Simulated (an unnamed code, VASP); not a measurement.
## One calculation of ZnO, two programs

File POSCAR:

```
ZnO
1.0
    3.3162243829      0.0000000000      0.0000000000
   -1.6581121915      2.8018873759      0.0000000000
    0.0000000000      0.0000000000      5.2109518227
Zn O
2 2
Direct
    0.3320297847      0.6640595694     -0.0038562075
    0.6679702153      0.3359404306      0.4961437925
    0.3306176637      0.6612353273      0.3788562075
    0.6693823363      0.3387646727      0.8788562075
```

File INCAR.step1:

```
PREC = Accurate
ENCUT = 520
ISMEAR = 0
SIGMA = 0.01
LREAL = False
LASPH = True
NELM = 80
NBANDS = 26
GGA = PE
ALGO = Normal
EDIFF = 1E-4
LWAVE = True
LCHARG = False
```

INCAR.step2

```
PREC = Accurate
ENCUT = 520
EDIFF = 1E-7
ISMEAR = 0
SIGMA = 0.01
LREAL = False
LASPH = True
NELM = 80
ALGO = Normal
ISIF = 2
LWAVE = False
LCHARG = True
METAGGA = R2SCAN
LMIXTAU = True
LELF = True
LVHAR = True
NBANDS = 26
ISTART = 1
```

The input KPOINTS:

```
regular mesh
0
Gamma
  12 12 6
```

Input for the unnamed code:

```yaml
crystal:
  lattice:
    - [3.3162243829, 0.0, 0.0]
    - [-1.6581121915, 2.8018873759, 0.0]
    - [0.0, 0.0, 5.2109518227]
  atoms:
    - { symbol: Zn, position: [0.3320297847, 0.6640595694, -0.0038562075] }
    - { symbol: Zn, position: [0.6679702153, 0.3359404306, 0.4961437925] }
    - { symbol: O, position: [0.3306176637, 0.6612353273, 0.3788562075] }
    - { symbol: O, position: [0.6693823363, 0.3387646727, 0.8788562075] }
kpoints:
  mp_grid: { grid: [12, 12, 6] }
  band_path:
    path:
      - [0.0, 0.0, 0.0]
      - [0.5, 0.0, 0.0]
      - [0.3333333333, 0.3333333333, 0.0]
      - [0.0, 0.0, 0.5]
      - [0.5, 0.0, 0.5]
      - [0.3333333333, 0.3333333333, 0.5]
    npoints: 1
hamiltonian:
  xc: r2scan
scf:
  occupations: { method: fixed }
  n_extra_bands: 5
output:
  forces: true
  stress: true
  eigenvalues: true
```

Change from the starting cell: uniaxial_x strain +2.5%.

Alike in both runs: task single point; functional r2SCAN; k mesh 12 × 12 × 6; no spin polarisation.

```csv
,VASP,unnamed code
version,VASP 6.6.1,unnamed code
potentials or method,"VASP PAW PBE potentials, release 64 (Zn, O)","plane waves, PAW"
plane-wave cutoff (eV),520,500
occupations,"gaussian, width 0.01 eV",fixed
valence electrons in the cell,36,36
```

The unnamed code gave:

```
gap on the k mesh at the Fermi level (eV)                     : 1.19
pressure (GPa)                                                : -3.6
traceless stress, the component that is largest in VASP (GPa) : -1.54
rms of the force components (eV/Å)                            : 0.002
```

Which values does VASP return?

gap on the k mesh at the Fermi level (eV): 1.18; pressure (GPa): -2.7; traceless stress, the component that is largest in VASP (GPa): -1.56; rms of the force components (eV/Å): 0.006.

VASP's potentials were made for PBE, not for r2SCAN. Atom by atom the forces differ by 0.006 eV/Å (rms over components).
